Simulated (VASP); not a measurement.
Wanted: the native input for a VASP 6.6.1 run.

```yaml
Task: single point
Functional: PBE
Potentials_or_basis: VASP PAW PBE potentials, release 64 (Al, Ga_d, As)
Cutoff: 520 eV
k_mesh: 8 × 8 × 8
Occupations: fermi-dirac, width 0.02 eV
Spin: no spin polarisation
Dipole_correction: no
Further_INCAR_settings: ALGO = Normal; EDIFF = 1e-06; NBANDS = 21
```

The structure of AlGaAs2 lies in POSCAR:

```
AlGaAs2
1.0
    1.8986677283      1.0961963240      6.1674125857
   -1.8986677283      1.0961963240      6.1674125857
    0.0000000000     -2.1923926480      6.1674125857
Al Ga As
1 1 2
Direct
    1.0000000000      0.0000000000      0.0000000000
    0.5000000000      0.5000000000      0.5000000000
    0.2534920983      0.2534920983      0.2534920983
    0.7465079017      0.7465079017      0.7465079017
```

The input as run:

INCAR

```
SYSTEM = AlGaAs2
PREC = Accurate
ENCUT = 520
EDIFF = 1E-6
ISMEAR = -1
SIGMA = 0.02
LREAL = .FALSE.
LASPH = .TRUE.
NELM = 100
ALGO = Normal
ISIF = 2
LWAVE = .FALSE.
LCHARG = .FALSE.
GGA = PE
NBANDS = 21
```

KPOINTS

```
Automatic mesh
0
G
  8 8 8
  0 0 0
```

Potentials or basis: VASP PAW PBE potentials, release 64 (Al, Ga_d, As).

The run is started by

```bash
$ cat potpaw_PBE.64/Al/POTCAR potpaw_PBE.64/Ga_d/POTCAR potpaw_PBE.64/As/POTCAR > POTCAR
$ mpirun -np 1 vasp_std > vasp.out
```

Results of the run:

```yaml
Pressure: 0.2 GPa
Band_gap_on_the_k_mesh: zero (band 13 reaches 6.09 eV, above the bottom of band 14 at 4.93 eV)
```

It took 2.3 min on 1 thread of AMD EPYC 9R45 96-Core Processor (Zen 5), with other jobs on the host, peak memory 0.38 GiB.
